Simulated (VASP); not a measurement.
**MgHgSe2: single point with HSE06**

The system is MgHgSe2.

```xyz
4
Lattice="4.5416 0.0000 0.0000 0.0000 4.5416 0.0000 0.0000 0.0000 6.3015" Properties=species:S:1:pos:R:3 pbc="T T T"
Mg    0.0000    0.0000    0.0000
Se    0.0000    2.2708    1.4979
Se    2.2708    0.0000    4.8035
Hg    2.2708    2.2708    3.1507
```

This cell differs from its parent crystal: strain +5.3%.

```
Program                            : VASP 6.6.1
Task                               : single point
Functional                         : HSE06
Potentials or basis                : VASP PAW PBE potentials, release 64 (Mg, Se, Hg)
Cutoff                             : 520 eV
k mesh                             : 4 × 4 × 4
Occupations                        : gaussian, width 0.01 eV
Spin                               : no spin polarisation
Dipole correction                  : no
Grid for exact exchange (PRECFOCK) : Normal
Further INCAR settings             : ALGO = Normal; EDIFF = 1e-07; NBANDS = 21
Share of exact exchange            : 0.25
Screening parameter                : 0.2079 1/Å
```

```yaml
Pressure: -5.5 GPa
Largest_force: 0.032 eV/Å
Band_gap_on_the_k_mesh: 1.06 eV
```

Forces on the atoms (eV/Å):
```
Mg   0.000  0.000  0.000
Se   0.000  0.000  0.032
Se   0.000  0.000 -0.032
Hg   0.000  0.000  0.000
```

Stress tensor (GPa, compression positive):
```
-5.52  0.00  0.00
 0.00 -5.52  0.00
 0.00  0.00 -5.35
```

Levels at points of the mesh, in eV from the valence-band top:
```
           k point  band 9  band 10  band 11  band 12  band 13  band 14  band 15  band 16  band 17  band 18
(0.00, 0.00, 0.00)   -1.55    -1.55    -0.09     0.00     0.00     1.06     4.34     4.55     7.09     7.09
(0.50, 0.00, 0.00)   -2.66    -1.61    -1.51    -0.95    -0.37     3.51     5.18     6.31     6.81     7.20
(0.50, 0.50, 0.00)   -3.02    -1.54    -1.35    -1.35    -1.22     3.20     4.23     4.23     5.75     9.44
(0.00, 0.00, 0.50)   -1.59    -1.19    -1.19    -0.48    -0.48     3.14     4.31     5.15     5.57     8.30
(0.50, 0.00, 0.50)   -3.34    -0.95    -0.68    -0.38    -0.30     2.19     4.12     7.09     7.19     7.52
(0.50, 0.50, 0.50)   -2.98    -1.93    -1.71    -1.61    -1.61     4.47     6.07     6.07     6.76     7.47
```

It took 77 min on 2 MPI ranks on AMD EPYC 7R43 64-Core Processor (Zen 3), with other jobs on the host, peak memory 0.38 GiB a rank.

Caveat: the cell differs from its parent crystal (strain +5.3%); the cell stands under tension; the PAW data sets were made with another functional, which shifts forces and pressure a little; spin-orbit coupling is left out, which moves the levels of the heavy elements.
